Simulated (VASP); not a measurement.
Nb:

```
CELL_PARAMETERS angstrom
-1.65020 1.65020 1.65020
1.65020 -1.65020 1.65020
1.65020 1.65020 -1.65020
ATOMIC_POSITIONS crystal
Nb 0.00000 0.00000 0.00000
```

* Program: VASP 6.6.1
* Task: relaxation of cell and atoms
* Functional: BLYP
* Potentials or basis: VASP PAW PBE potentials, release 64 (Nb_sv)
* Cutoff: 500 eV
* k mesh: 13 × 13 × 13
* Occupations: fermi-dirac, width 0.1 eV
* Spin: no spin polarisation

At the start: pressure 7.7 GPa; volume 17.98 Å³/atom.

Question: Where does the relaxation end?

Answer: Over 4 steps the energy falls by 19.0 meV/atom and the volume is 18.80 Å³/atom (+4.6 %); space group Im-3m (No. 229, to 0.1 Å) before and after.

The path:
| step | energy change (eV) | largest force (eV/Å) | pressure (GPa) | volume (Å³) |
| --- | --- | --- | --- | --- |
| 1 | 0.0000 | 0.0000 | 7.68 | 17.98 |
| 2 | 0.0331 | 0.0000 | -10.38 | 20.31 |
| 3 | -0.0190 | 0.0000 | -0.16 | 18.82 |
| 4 | -0.0190 | 0.0000 | -0.01 | 18.80 |

Final structure:
```
CELL_PARAMETERS angstrom
-1.67511 1.67511 1.67511
1.67511 -1.67511 1.67511
1.67511 1.67511 -1.67511
ATOMIC_POSITIONS crystal
Nb 0.00000 0.00000 0.00000
```

Caveat: the PAW data sets were made with another functional, which shifts forces and pressure a little.

The BLYP cell relaxation behind this took 63 s on one MPI rank of Intel Xeon 8481C. Command: `mpirun -np 1 vasp_std > vasp.out`. The host was shared with other jobs, which can slow a run.
